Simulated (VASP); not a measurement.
# WSO in VASP: notebook, part 2 of 2

VASP 6.6.1. The steps go on from the part before.

### Step 4. Single point, r2SCAN

Contents of POSCAR:

```
WSO
1.0
    2.9920703912      0.0000000000      0.0000000000
   -1.4960351956      2.5912089687      0.0000000000
    0.0000000000      0.0000000000     30.2124244000
W O S
1 1 1
Direct
    0.3333333333      0.6666666667      0.3030705986
    0.6666666667      0.3333333333      0.3412662347
    0.6666666667      0.3333333333      0.2493352415
```

Contents of INCAR.step1:

```
SYSTEM = WSO
  PREC = Accurate
  ENCUT = 520
  ISMEAR = 0
  SIGMA = 0.01
  LREAL = .FALSE.
  LASPH = .TRUE.
  NELM = 80
  LDIPOL = .TRUE.
  IDIPOL = 3
  DIPOL = 0.5 0.5 0.298
  NBANDS = 20
  GGA = PE
  ALGO = Normal
  EDIFF = 1E-4
  LWAVE = .TRUE.
  LCHARG = .FALSE.
```

Contents of INCAR.step2:

```
SYSTEM = WSO
  PREC = Accurate
  ENCUT = 520
  EDIFF = 1E-6
  ISMEAR = 0
  SIGMA = 0.01
  LREAL = .FALSE.
  LASPH = .TRUE.
  NELM = 80
  ALGO = Normal
  ISIF = 2
  LWAVE = .FALSE.
  LCHARG = .FALSE.
  LDIPOL = .TRUE.
  IDIPOL = 3
  DIPOL = 0.5 0.5 0.298
  METAGGA = R2SCAN
  LMIXTAU = .TRUE.
  NBANDS = 20
  ISTART = 1
```

Contents of KPOINTS:

```
Automatic mesh
0
G
  9 9 1
  0 0 0
```

Potentials or basis: VASP PAW PBE potentials, release 64 (W_sv, O, S).

Started as:

```
$ cat potpaw_PBE.64/W_sv/POTCAR potpaw_PBE.64/O/POTCAR potpaw_PBE.64/S/POTCAR > POTCAR
$ cp INCAR.step1 INCAR
$ mpirun -np 1 vasp_std > vasp.out
$ cp INCAR.step2 INCAR
$ mpirun -np 1 vasp_std > vasp.out
```

OUTCAR:

```text
SYSTEM = WSO
   PREC = Accurate
   ENCUT = 520
   EDIFF = 1E-6
   ISMEAR = 0
   LREAL = .FALSE.
   LASPH = .TRUE.
   NELM = 80
   ISIF = 2
   METAGGA = R2SCAN
   ISTART = 1

 ion  position               nearest neighbor table
   1  0.333  0.667  0.303-   2 2.08   2 2.08   2 2.08   3 2.37   3 2.37   3 2.37
   2  0.667  0.333  0.341-   1 2.08   1 2.08   1 2.08
   3  0.667  0.333  0.249-   1 2.37   1 2.37   1 2.37

  LATTYP: Found a hexagonal cell.
 ALAT       =     2.9920703912
 C/A-ratio  =    10.0974978693

  Lattice vectors:

 A1 = (   2.9920703912,   0.0000000000,   0.0000000000)
 A2 = (  -1.4960351956,   2.5912089687,   0.0000000000)
 A3 = (   0.0000000000,   0.0000000000,  30.2124244000)

Analysis of symmetry for initial positions (statically):
=====================================================================
 Subroutine PRICEL returns:
 Original cell was already a primitive cell.

 Routine SETGRP: Setting up the symmetry group for a
 hexagonal supercell.

 Subroutine GETGRP returns: Found  6 space group operations
 (whereof  6 operations were pure point group operations)
 out of a pool of 24 trial point group operations.

The static configuration has the point symmetry C_3v.

Analysis of symmetry for dynamics (positions and initial velocities):
=====================================================================
 Subroutine PRICEL returns:
 Original cell was already a primitive cell.

 Routine SETGRP: Setting up the symmetry group for a
 hexagonal supercell.

 Subroutine GETGRP returns: Found  6 space group operations
 (whereof  6 operations were pure point group operations)
 out of a pool of 24 trial point group operations.

The dynamic configuration has the point symmetry C_3v.

[... 105 lines left out ...]
   IMIX   =      4    mixing-type and parameters
     AMIX     =   0.40;   BMIX     =  1.00
     AMIX_MAG =   1.60;   BMIX_MAG =  1.00
  volume/ion in A,a.u.               =      78.08       526.91
  Fermi-wavevector in a.u.,A,eV,Ry     =   0.786767  1.486774  8.422033  0.619002
  Thomas-Fermi vector in A             =   1.891372
   LORBIT       =      0    0 simple, 1 ext, 2 COOP (PROOUT), +10 PAW based schemes
   METAGGA = R2SCAN    functional components
   LHFCALC =     F    Hartree Fock is set to
   AEXX    =    0.0000 exact exchange contribution
   IVDW    =     0    specifies the selected vdW correction
   LEPSILON=     F    determine dielectric tensor
   LRPA    =     F    only Hartree local field effects (RPA)
 non-spin polarized calculation
 Gauss-broadening in eV      SIGMA  =   0.01
  energy-cutoff  :      520.00
  volume of cell :      234.24
 maximum number of plane-waves:      6389
 NGX is ok and might be reduce to    24
   NGX = 11   NGY = 11   NGZ =113

 number of electron      26.0000004 magnetization

 dipolmoment           0.000000      0.000000      0.073392 electrons x Angstroem

 Free energy of the ion-electron system (eV)
  ---------------------------------------------------
  ext. energy  EPLUGINS =         0.00000000
  ---------------------------------------------------
  free energy    TOTEN  =       -69.34132234 eV

  energy without entropy =      -69.34132234  energy(sigma->0) =      -69.34132234

 E-fermi :  -3.3490     XC(G=0):  -2.4237

 val. band max:       -3.4145563684   @ k =   0.0000   0.0000   0.0000
 cond. band min:      -1.7584025995   @ k =   0.3333   0.3333   0.0000
 fundamental gap:      1.6561537689
 Fermi energy:        -3.3490156742

 k-point     1 :       0.0000    0.0000    0.0000
  band No.  band energies     occupation
      1     -80.3222      2.00000
      2     -43.9683      2.00000
      3     -43.5923      2.00000
      4     -43.5923      2.00000
      5     -24.1722      2.00000
      6     -19.3216      2.00000
[... 265 lines left out ...]
     19       6.7713      0.00000
     20       8.3055      0.00000

------------------------ aborting loop because EDIFF is reached ----------------------------------------

 vacuum level on the upper side and lower side of the slab       (xc-potential included)         0.842        -0.845

  FORCE on cell =-STRESS in cart. coord.  units (eV):
  Direction    XX          YY          ZZ          XY          YZ          ZX
  --------------------------------------------------------------------------------------
  -------------------------------------------------------------------------------------
  Total        0.3591663      0.3591663      0.2503636     -0.0000000      0.0000000      0.0000000
  in kB        2.4566669      2.4566669      1.7124661     -0.0000000      0.0000000      0.0000000
  external PRESSURE =       2.2086000 kB  Pullay stress =       0.0000000 kB

 VOLUME and BASIS-vectors are now :
 -----------------------------------------------------------------------------
  energy-cutoff  :      520.00
  volume of cell :      234.24
      direct lattice vectors                 reciprocal lattice vectors
     2.992070391  0.000000000  0.000000000     0.334216736  0.192960122  0.000000000
    -1.496035196  2.591208969  0.000000000     0.000000000  0.385920245  0.000000000
     0.000000000  0.000000000 30.212424400     0.000000000  0.000000000  0.033098966

 POSITION                                       TOTAL-FORCE (eV/Angst)
 -----------------------------------------------------------------------------------
     -0.00000      1.72747      9.15650         0.000000      0.000000     -0.168514
      1.49604      0.86374     10.31048         0.000000     -0.000000      0.204069
      1.49604      0.86374      7.53302        -0.000000      0.000000     -0.035555
 -----------------------------------------------------------------------------------
    total drift:                               -0.000000      0.000000      0.002867

  FREE ENERGIE OF THE ION-ELECTRON SYSTEM (eV)
  ---------------------------------------------------
  free  energy   TOTEN  =       -69.3413223395 eV

  energy  without entropy=      -69.3413223395  energy(sigma->0) =      -69.34132234

 vacuum level on the upper side and lower side of the slab         3.213         1.498
```

OUTCAR.step1:

```text
SYSTEM = WSO
   PREC = Accurate
   ENCUT = 520
   ISMEAR = 0
   LREAL = .FALSE.
   LASPH = .TRUE.
   NELM = 80
   GGA = PE
[... 490 lines left out ...]
      1.49604      0.86374     10.31048         0.000000     -0.000000      0.517858
      1.49604      0.86374      7.53302        -0.000000      0.000000     -0.371937
 -----------------------------------------------------------------------------------
    total drift:                                0.000000      0.000000      0.007472

  FREE ENERGIE OF THE ION-ELECTRON SYSTEM (eV)
  ---------------------------------------------------
  free  energy   TOTEN  =       -25.8343746348 eV

  energy  without entropy=      -25.8343746348  energy(sigma->0) =      -25.83437463

 vacuum level on the upper side and lower side of the slab         2.824         0.984
```

Run time: 12 min. Hardware: 1 thread of Intel Xeon 8259CL, shared host; peak memory 0.42 GiB.

What came out:

| Quantity | Value |
| --- | --- |
| Free energy | -69.3413 eV |
| Largest force | 0.204 eV/Å |
| Band gap on the k mesh | 1.66 eV (least direct gap 2.57 eV) |

Forces on the atoms (eV/Å):
```
W    0.000  0.000 -0.169
O    0.000  0.000  0.204
S    0.000  0.000 -0.036
```

Caveat: the PAW data sets were made with another functional, which shifts forces and pressure a little; spin-orbit coupling is left out, which moves the levels of the heavy elements.

### Step 5. Single point, PBE, non-collinear spin, zero start, spin-orbit coupling

Contents of INCAR:

```
  PREC = Accurate
  ENCUT = 520
  EDIFF = 1E-6
  ISMEAR = 0
  SIGMA = 0.01
  LREAL = F
  LASPH = T
  NELM = 150
  ALGO = Normal
  ISIF = 2
  LWAVE = F
  LCHARG = T
  LNONCOLLINEAR = T
  MAGMOM = 0 0 0 0 0 0 0 0 0
  LORBIT = 11
  LSORBIT = T
  GGA_COMPAT = F
  LORBMOM = T
  LMAXMIX = 4
  LDIPOL = T
  IDIPOL = 3
  DIPOL = 0.5 0.5 0.298
  GGA = PE
  LVHAR = T
  LVACPOTAV = T
  NBANDS = 39
```

Contents of KPOINTS:

```
Automatic mesh
0
Gamma
  6 6 1
```

POSCAR is that of step 4.

Started as:

```
$ cat potpaw_PBE.64/W_sv/POTCAR potpaw_PBE.64/O/POTCAR potpaw_PBE.64/S/POTCAR > POTCAR
$ mpirun -np 1 vasp_ncl > vasp.out
```

It took 16 min on 1 thread of Intel Xeon 8259CL, shared host; peak memory 0.96 GiB.

Results (log left out):

* Free energy: -26.5750 eV
* Largest force: 0.544 eV/Å
* Net moment: 0.00 μB per cell
* Valence electrons inside the program's atomic spheres: W 12.04; O 4.99; S 3.75

Forces on the atoms (eV/Å):
```
W    0.000  0.000 -0.142
O    0.000  0.000  0.544
S    0.000  0.000 -0.402
```

Moments on the atoms (μB; x, y, z):
```
W   0.00 0.00 0.00
O   0.00 0.00 0.00
S   0.00 0.00 0.00
```

Caveat: the k points lie up to 0.40 Å⁻¹ apart.

### Step 6. Summary

```tsv
level	spin	k mesh	gap on the mesh (eV)	largest force (eV/Å)
PBE	off	9 × 9 × 1	1.54	0.52
r2SCAN	off	9 × 9 × 1	1.66	0.20
PBE	non-collinear, zero start, SOC	6 × 6 × 1	-	0.54
```

Alike in all rows: task single point; potentials or basis VASP PAW PBE potentials, release 64 (W_sv, O, S); cell as given; cutoff (eV) 520; smearing gaussian 0.01 eV.

Caveats: some runs use coarse meshes; spin-orbit coupling is left out, which moves the levels of the heavy elements (at least some runs); the PAW data sets were made with another functional, which shifts forces and pressure a little (at least some runs).

Absolute energies hang on the potentials; compare differences alone.
